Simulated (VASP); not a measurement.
Set up this calculation in VASP 6.6.1, as the native input.

- Task: electric field gradients
- Functional: LDA
- Potentials or basis: VASP PAW LDA potentials, release 64 (Cs_sv, Cl)
- Cutoff: 400 eV
- k mesh: 6 × 6 × 6
- Occupations: fermi-dirac, width 0.02 eV
- Spin: no spin polarisation
- Dipole correction: no
- Further INCAR settings: ALGO = Normal; EDIFF = 1e-08; NBANDS = 15

The structure of CsCl lies in POSCAR:

```
CsCl
1.0
    0.0000000000      3.5451000000      3.5100000000
    3.5451000000      0.0000000000      3.5100000000
    3.5451000000      3.5451000000      0.0000000000
Cs Cl
1 1
Direct
    0.0000000000      0.0000000000      0.0000000000
    0.5000000000      0.5000000000      0.5000000000
```

This cell differs from its parent crystal: equal xx and yy strain of +1 %.

One way to write it, as run:

INCAR

```
  ALGO = Normal
  EDIFF = 1E-8
  ENCUT = 400
  GGA_COMPAT = False
  ISIF = 2
  ISMEAR = -1
  LASPH = True
  LCHARG = False
  LEFG = True
  LREAL = False
  LWAVE = False
  NBANDS = 15
  NELM = 120
  PREC = Accurate
  SIGMA = 0.02
```

KPOINTS

```
k-points
0
Gamma
  6 6 6
```

Potentials or basis: VASP PAW LDA potentials, release 64 (Cs_sv, Cl).

Launch:

```sh
$ cat potpaw_LDA.64/Cs_sv/POTCAR potpaw_LDA.64/Cl/POTCAR > POTCAR
$ mpirun -np 1 vasp_std > vasp.out
```

Results of the run:

- Pressure: -1.9 GPa
- Band gap on the k mesh: 4.41 eV (least direct gap 4.43 eV)
- Largest electric field gradient by atom: Cs -6.5; Cl -1.2 V/Å²

Caveat: the cell differs from its parent crystal (equal xx and yy strain of +1 %); without QUAD_EFG the Cq values of the log hold for a quadrupole moment of 1 mb, not for the nuclei; spin-orbit coupling is left out, which moves the levels of the heavy elements.

It took 37 s on 1 thread of Intel Xeon 8259CL, with other jobs on the host, peak memory 0.18 GiB.
